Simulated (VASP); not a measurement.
# AlGa2P3 (I-4m2) in VASP: single point with PBE

Aim: the single point of AlGa2P3 with PBE.

Program: VASP 6.6.1. These are calculated values, not measurements. Logs are shortened: lines on timing, memory, paths and dates and some standing lists are left out, and cuts for length are marked.

## Step 1: The cell of the first run

It takes space group I-4m2 (No. 119, tetragonal). Conventional cell: a = 3.895 Å, b = 3.895 Å, c = 16.515 Å, α = 90.00°, β = 90.00°, γ = 90.00°. Al (site symmetry -4m2) has 4 P at 2.38 Å within 3.1 Å. Ga (site symmetry 2mm) has 4 P at 2.38 to 2.39 Å within 3.1 Å. P (site symmetry 2mm) has 2 Al at 2.38 Å and 2 Ga at 2.39 Å within 3.1 Å. P (site symmetry -4m2) has 4 Ga at 2.38 Å within 3.1 Å.

## Step 2: Single point, PBE

Input file POSCAR:

```
AlGa2P3
1.0
   -1.9473321120      1.9473321120      8.2576619480
    1.9473321120     -1.9473321120      8.2576619480
    1.9473321120      1.9473321120     -8.2576619480
Al Ga P
1 2 3
Direct
    0.5000000000      0.5000000000      0.0000000000
    0.8333252402      0.8333252402      0.0000000000
    0.1666747598      0.1666747598      0.0000000000
    0.4170358245      0.9170358245      0.5000000000
    0.0829641755      0.5829641755      0.5000000000
    0.7500000000      0.2500000000      0.5000000000
```

Input file INCAR.step1:

```
SYSTEM = AlGa2P3
ALGO = Normal
EDIFF = 1E-7
ENCUT = 520
GGA = PE
ISIF = 2
ISMEAR = 0
LASPH = .True.
LCHARG = .True.
LREAL = .False.
LWAVE = .False.
NBANDS = 31
NELM = 80
PREC = Accurate
SIGMA = 0.02
```

Input file KPOINTS.step1:

```
k-points
0
Gamma
  10 10 10
  0 0 0
```

Input file INCAR.step2:

```
SYSTEM = AlGa2P3
ALGO = Normal
EDIFF = 1E-7
ENCUT = 520
GGA = PE
ICHARG = 11
ISIF = 2
ISMEAR = -5
LASPH = .True.
LCHARG = .False.
LORBIT = 11
LREAL = .False.
LWAVE = .False.
NBANDS = 31
NEDOS = 2001
NELM = 80
PREC = Accurate
SIGMA = 0.02
```

Input file KPOINTS.step2:

```
k-points
0
Gamma
  15 15 15
  0 0 0
```

Potentials or basis: VASP PAW PBE potentials, release 64 (Al, Ga_d, P).

Launch:

```console
$ cat potpaw_PBE.64/Al/POTCAR potpaw_PBE.64/Ga_d/POTCAR potpaw_PBE.64/P/POTCAR > POTCAR
$ cp INCAR.step1 INCAR
$ cp KPOINTS.step1 KPOINTS
$ mpirun -np 1 vasp_std > vasp.out
$ cp INCAR.step2 INCAR
$ cp KPOINTS.step2 KPOINTS
$ mpirun -np 1 vasp_std > vasp.out
```

OUTCAR:

```text
SYSTEM = AlGa2P3
   EDIFF = 1E-7
   ENCUT = 520
   GGA = PE
   ICHARG = 11
   ISIF = 2
   ISMEAR = -5
   LASPH = .True.
   LORBIT = 11
   LREAL = .False.
   NELM = 80
   PREC = Accurate

 ion  position               nearest neighbor table
   1  0.500  0.500  0.000-   5 2.38   4 2.38   5 2.38   4 2.38
   2  0.833  0.833  0.000-   6 2.38   6 2.38   4 2.39   4 2.39
   3  0.167  0.167  0.000-   6 2.38   6 2.38   5 2.39   5 2.39
   4  0.417  0.917  0.500-   1 2.38   1 2.38   2 2.39   2 2.39
   5  0.083  0.583  0.500-   1 2.38   1 2.38   3 2.39   3 2.39
   6  0.750  0.250  0.500-   2 2.38   3 2.38   2 2.38   3 2.38

  LATTYP: Found a body centered tetragonal cell.
 ALAT       =     3.8946642240
 C/A-ratio  =     4.2405000653

  Lattice vectors:

 A1 = (  -1.9473321120,   1.9473321120,   8.2576619480)
 A2 = (   1.9473321120,  -1.9473321120,   8.2576619480)
 A3 = (   1.9473321120,   1.9473321120,  -8.2576619480)

Analysis of symmetry for initial positions (statically):
=====================================================================
 Subroutine PRICEL returns:
 Original cell was already a primitive cell.

 Routine SETGRP: Setting up the symmetry group for a
 body centered tetragonal supercell.

 Subroutine GETGRP returns: Found  8 space group operations
 (whereof  8 operations were pure point group operations)
 out of a pool of 16 trial point group operations.

The static configuration has the point symmetry D_2d.

Analysis of symmetry for dynamics (positions and initial velocities):
=====================================================================
 Subroutine PRICEL returns:
 Original cell was already a primitive cell.

 Routine SETGRP: Setting up the symmetry group for a
 body centered tetragonal supercell.

 Subroutine GETGRP returns: Found  8 space group operations
 (whereof  8 operations were pure point group operations)
 out of a pool of 16 trial point group operations.

The dynamic configuration has the point symmetry D_2d.

 Subroutine INISYM returns: Found  8 space group operations
 (whereof  8 operations are pure point group operations),
 and found     1 'primitive' translations

----------------------------------------------------------------------------------------

                                     Primitive cell

  volume of cell :     125.2556

[... 110 lines left out ...]
   NUPDOWN=      -1.0000    fix difference up-down
   EMIN   =  10.00;   EMAX   =-10.00  energy-range for DOS
   EFERMI =   0.00;   METHOD = LEGACY
   ISMEAR =    -5;   SIGMA  =   0.02  broadening in eV -4-tet -1-fermi 0-gaus
   EFERMI_NEDOS =   21; number of points for ismear=-14 and -15
   IALGO  =     38    algorithm
   IMIX   =      4    mixing-type and parameters
     AMIX     =   0.40;   BMIX     =  1.00
     AMIX_MAG =   1.60;   BMIX_MAG =  1.00
  volume/ion in A,a.u.               =      20.88       140.88
  Fermi-wavevector in a.u.,A,eV,Ry     =   1.155119  2.182858 18.154248  1.334300
  Thomas-Fermi vector in A             =   2.291750
   LORBIT       =     11    0 simple, 1 ext, 2 COOP (PROOUT), +10 PAW based schemes
   GGA     = PE    functional components
   LHFCALC =     F    Hartree Fock is set to
   AEXX    =    0.0000 exact exchange contribution
   IVDW    =     0    specifies the selected vdW correction
   LEPSILON=     F    determine dielectric tensor
   LRPA    =     F    only Hartree local field effects (RPA)
 non-spin polarized calculation
 Fermi weights with tetrahedron method with Bloechl corrections
  energy-cutoff  :      520.00
  volume of cell :      125.26
 maximum number of plane-waves:      3394
 NGX is ok and might be reduce to    70

 number of electron      44.0000000 magnetization

 Free energy of the ion-electron system (eV)
  ---------------------------------------------------
  ext. energy  EPLUGINS =         0.00000000
  ---------------------------------------------------
  free energy    TOTEN  =       -28.61819647 eV

  energy without entropy =      -28.61819647  energy(sigma->0) =      -28.61819647

 E-fermi :   4.3477     XC(G=0):  -9.4990

 val. band max:        4.3422807447   @ k =   0.0000   0.0000   0.0000
 cond. band min:       6.0163902979   @ k =  -0.4667   0.4667   0.0000
 fundamental gap:      1.6741095532
 Fermi energy:         4.3477499777

 k-point     1 :       0.0000    0.0000    0.0000
  band No.  band energies     occupation
      1     -10.1064      2.00000
      2     -10.0515      2.00000
      3     -10.0106      2.00000
      4     -10.0106      2.00000
      5      -9.9815      2.00000
      6      -9.9815      2.00000
[... 805 lines left out ...]
     30       9.7841      0.00000
     31       9.8996      0.00000

 [... further k-points ...]

------------------------ aborting loop because EDIFF is reached ----------------------------------------

  FORCE on cell =-STRESS in cart. coord.  units (eV):
  Direction    XX          YY          ZZ          XY          YZ          ZX
  --------------------------------------------------------------------------------------
  -------------------------------------------------------------------------------------
  Total       -0.1558583     -0.1558583     -0.1713112      0.0000000      0.0000000      0.0000000
  in kB       -1.9936239     -1.9936239     -2.1912865      0.0000000      0.0000000      0.0000000
  external PRESSURE =      -2.0595114 kB  Pullay stress =       0.0000000 kB

 VOLUME and BASIS-vectors are now :
 -----------------------------------------------------------------------------
  energy-cutoff  :      520.00
  volume of cell :      125.26
      direct lattice vectors                 reciprocal lattice vectors
    -1.947332112  1.947332112  8.257661948     0.000000000  0.256761544  0.060549827
     1.947332112 -1.947332112  8.257661948     0.256761544  0.000000000  0.060549827
     1.947332112  1.947332112 -8.257661948     0.256761544  0.256761544  0.000000000

 POSITION                                       TOTAL-FORCE (eV/Angst)
 -----------------------------------------------------------------------------------
      0.00000      0.00000      8.25766         0.000000      0.000000     -0.000000
      0.00000      0.00000     13.76264         0.000000      0.000000      0.000212
      0.00000      0.00000      2.75269         0.000000      0.000000     -0.000212
      1.94733      0.00000      6.88748         0.000000      0.000000      0.004005
      1.94733      0.00000      1.37018        -0.000000     -0.000000     -0.004005
     -0.00000      1.94733      4.12883         0.000000      0.000000      0.000000
 -----------------------------------------------------------------------------------
    total drift:                                0.000001     -0.000001      0.000000

  FREE ENERGIE OF THE ION-ELECTRON SYSTEM (eV)
  ---------------------------------------------------
  free  energy   TOTEN  =       -28.6181964743 eV

  energy  without entropy=      -28.6181964743  energy(sigma->0) =      -28.61819647

 total charge

# of ion       s       p       d       tot
------------------------------------------
    1        0.396   0.379   0.000   0.775
    2        0.859   0.811  10.006  11.675
    3        0.859   0.811  10.006  11.675
    4        1.017   1.543   0.000   2.559
    5        1.017   1.543   0.000   2.559
    6        1.022   1.505   0.000   2.528
--------------------------------------------------
tot          5.169   6.590  20.011  31.771
```

OUTCAR.step1:

```text
SYSTEM = AlGa2P3
   EDIFF = 1E-7
   ENCUT = 520
   GGA = PE
   ISIF = 2
   ISMEAR = 0
   LASPH = .True.
   LREAL = .False.
[... 1053 lines left out ...]
      1.94733      0.00000      6.88748        -0.000000      0.000000      0.004735
      1.94733      0.00000      1.37018        -0.000000      0.000000     -0.004735
     -0.00000      1.94733      4.12883         0.000000     -0.000000      0.000000
 -----------------------------------------------------------------------------------
    total drift:                                0.000001     -0.000001     -0.000000

  FREE ENERGIE OF THE ION-ELECTRON SYSTEM (eV)
  ---------------------------------------------------
  free  energy   TOTEN  =       -28.6206839880 eV

  energy  without entropy=      -28.6206839880  energy(sigma->0) =      -28.62068399
```

Wall time 62 min (1 thread of AMD EPYC 9R45 (Zen 5), shared host); peak memory 1.3 GiB.

Results:

| Property | Result |
| --- | --- |
| Valence electrons inside the program's atomic spheres | Al 0.78; Ga 11.68; P 2.56, 2.53 (each value once) |
